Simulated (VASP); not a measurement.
# Ir: electric field gradients with PBEsol

The system is Ir.

```
Ir
1.0
     0.00000    1.91970    1.90050
     1.91970    0.00000    1.90050
     1.91970    1.91970    0.00000
Ir
1
Direct
  0.00000 0.00000 0.00000
```

This cell differs from its parent crystal: zz strain of -1 %.

```yaml
Program: VASP 6.6.1
Task: electric field gradients
Functional: PBEsol
Potentials_or_basis: VASP PAW PBE potentials, release 64 (Ir)
Cutoff: 400 eV
k_mesh: 18 × 18 × 18
Occupations: fermi-dirac, width 0.05 eV
Spin: no spin polarisation
Dipole_correction: no
Further_INCAR_settings: ALGO = Normal; EDIFF = 1e-08; NBANDS = 10
```

```yaml
Pressure: 2.3 GPa
Band_gap_on_the_k_mesh: zero (an odd number of electrons rules out a gap without spin polarisation)
Largest_electric_field_gradient_by_atom: Ir -7.9 V/Å²
```

Stress tensor (GPa, compression positive):
```
0.92 0.00 0.00
0.00 0.92 0.00
0.00 0.00 4.96
```

Levels at points of the mesh, in eV from the Fermi level:
| k point | band 1 | band 2 | band 3 | band 4 | band 5 | band 6 | band 7 | band 8 | band 9 |
| --- | --- | --- | --- | --- | --- | --- | --- | --- | --- |
| (0.00, 0.00, 0.00) | -11.33 | -4.04 | -4.04 | -3.91 | -1.33 | -1.15 | 14.27 | 19.79 | 19.79 |
| (0.50, 0.00, 0.00) | -8.28 | -4.17 | -4.03 | -0.88 | 0.85 | 0.93 | 7.30 | 13.79 | 19.73 |
| (0.50, 0.50, 0.00) | -8.08 | -7.52 | 0.86 | 1.48 | 1.48 | 1.76 | 10.75 | 11.55 | 11.55 |
| (0.50, 0.00, 0.50) | -8.10 | -7.51 | 0.87 | 1.40 | 1.53 | 1.54 | 10.47 | 11.68 | 11.80 |

Electric field gradients, principal values (V/Å²):
| atom | least | middle | greatest (by size) |
| --- | --- | --- | --- |
| 1 Ir | 3.930 | 3.931 | -7.861 |

It took 43 s on 1 thread of Intel Xeon 8481C (shared host), peak memory 0.16 GiB.

Caveat: the cell differs from its parent crystal (zz strain of -1 %); without QUAD_EFG the Cq values of the log hold for a quadrupole moment of 1 mb, not for the nuclei; the PAW data sets were made with another functional, which shifts forces and pressure a little; spin-orbit coupling is left out, which moves the levels of the heavy elements.
